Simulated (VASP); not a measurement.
Set up this calculation in VASP 6.6.1, as the native input.

| Item | Value |
| --- | --- |
| Task | relaxation of cell and atoms |
| Functional | r2SCAN |
| Potentials or basis | VASP PAW PBE potentials, release 64 (Ca_sv, H, F) |
| Cutoff | 600 eV |
| k mesh | 6 × 6 × 6 |
| Occupations | fermi-dirac, width 0.0181 eV |
| Spin | no spin polarisation |
| Dipole correction | no |
| Further INCAR settings | ALGO = Normal; EDIFF = 1e-06; IBRION = 2; EDIFFG = -0.01; NSW = 60; ISIF = 3 |

CaHF2:

```
CELL_PARAMETERS angstrom
1.21247 -3.32850 0.00000
0.00000 1.88508 -2.99925
3.96254 3.32850 0.00000
ATOMIC_POSITIONS crystal
Ca 0.00000 0.00000 0.00000
H 0.50000 0.50000 0.50000
F 0.41000 0.59000 0.23000
F 0.59000 0.41000 0.77000
```

The input as run:

POSCAR

```
CaHF2
1.0
    1.2124670000     -3.3285010000      0.0000000000
    0.0000000000      1.8850750000     -2.9992480000
    3.9625360000      3.3285010000      0.0000000000
Ca H F
1 1 2
Direct
    0.0000000000      0.0000000000      0.0000000000
    0.5000000000      0.5000000000      0.5000000000
    0.4100000000      0.5900000000      0.2300000000
    0.5900000000      0.4100000000      0.7700000000
```

INCAR.step1

```
PREC     = Accurate       # precision mode
ENCUT    = 600            # plane-wave cutoff, eV
ISMEAR   = -1             # smearing method
SIGMA    = 0.0181         # smearing width, eV
LREAL    = F              # projectors in reciprocal space
LASPH    = T              # aspherical terms in the spheres
NELM     = 100            # most SCF steps
GGA      = PE             # functional
ALGO     = Normal         # electronic algorithm
EDIFF    = 1E-4           # SCF threshold, eV
LWAVE    = T              # write WAVECAR
LCHARG   = F              # write CHGCAR
```

INCAR.step2

```
PREC     = Accurate       # precision mode
ENCUT    = 600            # plane-wave cutoff, eV
EDIFF    = 1E-6           # SCF threshold, eV
ISMEAR   = -1             # smearing method
SIGMA    = 0.0181         # smearing width, eV
LREAL    = F              # projectors in reciprocal space
LASPH    = T              # aspherical terms in the spheres
NELM     = 100            # most SCF steps
ALGO     = Normal         # electronic algorithm
ISIF     = 3              # what is computed and relaxed
LWAVE    = F              # write WAVECAR
LCHARG   = F              # write CHGCAR
METAGGA  = R2SCAN         # meta-GGA
LMIXTAU  = T            
IBRION   = 2              # ionic algorithm
NSW      = 60             # ionic steps
EDIFFG   = -0.01          # ionic threshold
ISTART   = 1
```

KPOINTS

```
regular mesh
0
Gamma
  6 6 6
```

Potentials or basis: VASP PAW PBE potentials, release 64 (Ca_sv, H, F).

Run with:

```bash
$ cat potpaw_PBE.64/Ca_sv/POTCAR potpaw_PBE.64/H/POTCAR potpaw_PBE.64/F/POTCAR > POTCAR
$ cp INCAR.step1 INCAR
$ mpirun -np 1 vasp_std > vasp.out
$ cp INCAR.step2 INCAR
$ mpirun -np 1 vasp_std > vasp.out
```

Results of the run:

```yaml
Relaxed_volume: 13.93 Å³/atom
Relaxed_cell: a = 4.027 Å, b = 4.027 Å, c = 4.599 Å, α = 64.04°, β = 115.96°, γ = 120.00°
Space_group_after_relaxing_to_0.1_Å: R-3m (No. 166)
Energy_gained_by_relaxing: 211.0 meV/atom
Ionic_steps: 11
Pressure_after_relaxing: 0.0 GPa
Largest_force_after_relaxing: 0.003 eV/Å
Band_gap_on_the_k_mesh: zero (an odd number of electrons rules out a gap without spin polarisation)
```

Caveat: the PAW data sets were made with another functional, which shifts forces and pressure a little; an odd number of electrons without spin polarisation forces a metal; a magnetic or distorted state may lie lower.

Run time: 21 min on 1 thread of Intel(R) Xeon(R) Platinum 8259CL CPU @ 2.50GHz (Skylake/Cascade Lake) (shared host), peak memory 0.22 GiB.
